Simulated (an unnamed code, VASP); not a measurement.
## One calculation of WC, two programs

INCAR

```
SYSTEM = WC
PREC     = Accurate       ! precision mode
ENCUT    = 1300           ! plane-wave cutoff, eV
EDIFF    = 1E-6           ! SCF threshold, eV
ISMEAR   = -1             ! smearing method
SIGMA    = 0.1            ! smearing width, eV
LREAL    = .False.        ! projectors in reciprocal space
LASPH    = .True.         ! aspherical terms in the spheres
NELM     = 120            ! most SCF steps
ALGO     = Normal         ! electronic algorithm
ISIF     = 2              ! what is computed and relaxed
LWAVE    = .False.        ! write WAVECAR
LCHARG   = .False.        ! write CHGCAR
GGA      = PE             ! functional
NBANDS   = 16             ! bands
GGA_COMPAT= .False.
```

KPOINTS

```
Automatic mesh
0
Gamma
  8 8 7
  0 0 0
```

The input POSCAR:

```
WC
1.0
    2.8177400000      0.0002800000      0.0398600000
   -1.4086300000      2.5900600000     -0.0575100000
    0.0389000000     -0.0423500000      2.9543600000
W C
1 1
Direct
    0.0075318651      0.0136407382      0.0071523259
    0.6785300000      0.3358700000      0.4501900000
```

Input for the unnamed code:

```yaml
crystal:
  lattice:
    - [2.81774, 0.00028, 0.03986]
    - [-1.40863, 2.59006, -0.05751]
    - [0.0389, -0.04235, 2.95436]
  atoms:
    - { symbol: W, position: [0.007531865085781681, 0.013640738236853713, 0.007152325855238427] }
    - { symbol: C, position: [0.67853, 0.33587, 0.45019] }
basis:
  ecutwfc: 540.0
  xc_grid: 2
kpoints:
  mp_grid:
    grid: [8, 8, 7]
hamiltonian:
  xc: pbe
scf:
  convergence:
    dr2_threshold: 1.0e-09
  occupations:
    method: fermi_dirac
    width: 0.1
output:
  forces: true
  stress: true
```

Alike in both runs: task single point; functional PBE; k mesh 8 × 8 × 7; occupations fermi-dirac, width 0.1 eV; no spin polarisation.

```csv
,VASP,unnamed code
version,VASP 6.6.1,unnamed code
potentials or method,"VASP PAW PBE potentials, release 64 (W_sv, C_h), cutoff 1300 eV","plane waves, PAW"
valence electrons in the cell,18,18
```

|  | VASP | unnamed code | unnamed code less VASP |
| --- | --- | --- | --- |
| pressure (GPa) | -0.9 | -1.9 | -0.93 |
| traceless stress, the component that is largest in VASP (GPa) | 26.51 | 26.48 | -0.028 |
| rms of the force components (eV/Å) | 1.367 | 1.358 | -0.0096 |

Atom by atom the forces differ by 0.010 eV/Å (rms over components). The unnamed code's warnings: stress scf threshold loose.

Spin-orbit coupling is off throughout.
